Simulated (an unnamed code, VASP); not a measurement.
# Si2W in VASP and in the unnamed code

The input INCAR:

```
PREC = Accurate ; ENCUT = 520
EDIFF = 1E-7 ; ISMEAR = 0
SIGMA = 0.15 ; LREAL = F
LASPH = T ; NELM = 60
ALGO = Normal ; ISIF = 2
LWAVE = F ; LCHARG = T
GGA = PS ; LVHAR = T
NBANDS = 31 ; KPAR = 8
```

File KPOINTS:

```
Automatic mesh
0
Gamma
  16 16 16
```

The input POSCAR:

```
Si2W
1.0
    0.0000000000      3.2024995622      0.0000000000
    1.6012497811      1.6012497811     -3.9078662644
   -4.8037493433      1.6012497811     -3.9078662644
Si W
4 2
Direct
    0.3344989450      0.9982515824      0.3327505275
    0.3344989450      0.4982515824      0.8327505275
    0.6655010550      0.5017484176      0.1672494725
    0.6655010550      0.0017484176      0.6672494725
    0.0000000000      0.0000000000      0.0000000000
    0.0000000000      0.5000000000      0.5000000000
```

Input for the unnamed code:

```yaml
crystal:
  lattice:
    - [0.0, 3.2024995622, 0.0]
    - [1.6012497811, 1.6012497811, -3.9078662644]
    - [-4.8037493433, 1.6012497811, -3.9078662644]
  atoms:
    - { symbol: Si, position: [0.334498945, 0.9982515824, 0.3327505275] }
    - { symbol: Si, position: [0.334498945, 0.4982515824, 0.8327505275] }
    - { symbol: Si, position: [0.665501055, 0.5017484176, 0.1672494725] }
    - { symbol: Si, position: [0.665501055, 0.0017484176, 0.6672494725] }
    - { symbol: W, position: [0.0, 0.0, 0.0] }
    - { symbol: W, position: [0.0, 0.5, 0.5] }
basis:
  ecutwfc: 420
kpoints:
  mp_grid: { grid: [16, 16, 16] }
hamiltonian:
  xc: pbesol
scf:
  occupations: { method: gaussian, width: 0.15 }
output:
  forces: true
  stress: true
  eigenvalues: true
  write_density: true
  write_potential: true
  elf: true
  volumetric_format: npy
```

Alike in both runs: task single point; functional PBEsol; k mesh 16 × 16 × 16; occupations gaussian, width 0.15 eV; no spin polarisation.

|  | VASP | unnamed code |
| --- | --- | --- |
| version | VASP 6.6.1 | unnamed code |
| potentials or method | VASP PAW PBE potentials, release 64 (Si, W_sv) | scalar-relativistic, plane waves, PAW |
| plane-wave cutoff (eV) | 520 | 420 |
| valence electrons in the cell | 44 | 44 |

|  | VASP | unnamed code | unnamed code less VASP |
| --- | --- | --- | --- |
| gap on the k mesh at the Fermi level (eV) | none | none | - |
| pressure (GPa) | 0.4 | 0.0 | -0.35 |

VASP's potentials were made for PBE, not for PBEsol. A gap of «none» marks a metal or a gap that the smearing closes. The functional is the same, so the differences come from potentials, cutoffs and numerics.

Neither program's run includes spin-orbit coupling.

Time and hardware:

- unnamed code: 31 s of wall time on 2 threads of an AMD EPYC 9R45 (Zen 5), started by `dft run input.yaml --threads 2 --pin off --max-ram 5120MiB --backend cpu --events-out ev --progress --plain --runs-dir out`.

Each run was timed once on a shared host, so it is rough. A run may also have computed things that aren't shown. The unnamed code was a development build.
